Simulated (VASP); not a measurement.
Wanted: the native input for a VASP 6.6.1 run.

| Property | Result |
| --- | --- |
| Task | single point |
| Functional | PBEsol |
| Potentials or basis | VASP PAW PBE potentials, release 64 (Zr_sv, O) |
| Cutoff | 600 eV |
| k mesh | 8 × 8 × 8 |
| Occupations | gaussian, width 0.05 eV |
| Spin | no spin polarisation |
| Dipole correction | no |
| Further INCAR settings | ALGO = Normal; EDIFF = 1e-06; NBANDS = 19 |

The structure of ZrO2 lies in POSCAR:

```
ZrO2
1.0
   -0.2031152476      2.4788642547      2.4788642547
    2.4788642547     -0.2031152476      2.4788642547
    2.4788642547      2.4788642547     -0.2031152476
Zr O
1 2
Direct
    0.0000000000      0.0000000000      0.0000000000
    0.2570807309      0.2570807309      0.2570807309
    0.7429192691      0.7429192691      0.7429192691
```

These files were run (other wordings do the same):

INCAR

```
SYSTEM = ZrO2
PREC = Accurate
ENCUT = 600
EDIFF = 1E-6
ISMEAR = 0
SIGMA = 0.05
LREAL = .False.
LASPH = .True.
NELM = 120
ALGO = Normal
ISIF = 2
LWAVE = .False.
LCHARG = .False.
GGA = PS
NBANDS = 19
GGA_COMPAT = .False.
```

KPOINTS

```
Automatic mesh
0
Gamma
  8 8 8
  0 0 0
```

Potentials or basis: VASP PAW PBE potentials, release 64 (Zr_sv, O).

The run is started by

```sh
$ cat potpaw_PBE.64/Zr_sv/POTCAR potpaw_PBE.64/O/POTCAR > POTCAR
$ mpirun -np 1 vasp_std > vasp.out
```

It gave:

The pressure is -10.4 GPa and the largest force is 0.023 eV/Å. The band gap on the k mesh is 3.26 eV, indirect (least direct gap 3.66 eV).

Caveat: the PAW data sets were made with another functional, which shifts forces and pressure a little.

Wall time 19 s on 1 thread of Intel(R) Xeon(R) 6975P-C (Granite Rapids), on a shared host, peak memory 0.18 GiB.
